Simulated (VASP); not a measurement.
A run of VASP 6.6.1:

The input INCAR:

```
  ALGO = Normal
  EDIFF = 1E-7
  ENCUT = 520
  GGA = PE
  ISIF = 2
  ISMEAR = -1
  LASPH = True
  LCHARG = True
  LELF = True
  LREAL = False
  LVHAR = True
  LWAVE = False
  NBANDS = 24
  NELM = 80
  PREC = Accurate
  SIGMA = 0.08
```

The input KPOINTS:

```
k-points
0
Gamma
  3 5 5
```

The input POSCAR:

```
RbBr
1.0
    0.0000000000      6.8540000000      6.8540000000
    3.4270000000      0.0000000000      3.4270000000
    3.4270000000      3.4270000000      0.0000000000
Rb Br
2 2
Direct
   -0.0003168223     -0.0019531660     -0.0081314561
    0.5069557922     -0.0019786986      0.0030968777
    0.2497049898      0.5056615115      0.4947651007
    0.7457850890      0.5000402685      0.5089390137
```

Potentials or basis: VASP PAW PBE potentials, release 64 (Rb_sv, Br).

The run is started by

```bash
$ cat potpaw_PBE.64/Rb_sv/POTCAR potpaw_PBE.64/Br/POTCAR > POTCAR
$ mpirun -np 1 vasp_std > vasp.out
```

Hardware: 1 thread of AMD EPYC 7R13 Processor (Zen 3) (shared host).

Task: How long does it take, and how much memory?

Result: It took 2.5 min on 1 thread of AMD EPYC 7R13 Processor (Zen 3), on a shared host, peak memory 0.32 GiB. Counts: scf iterations 15, k points 38.
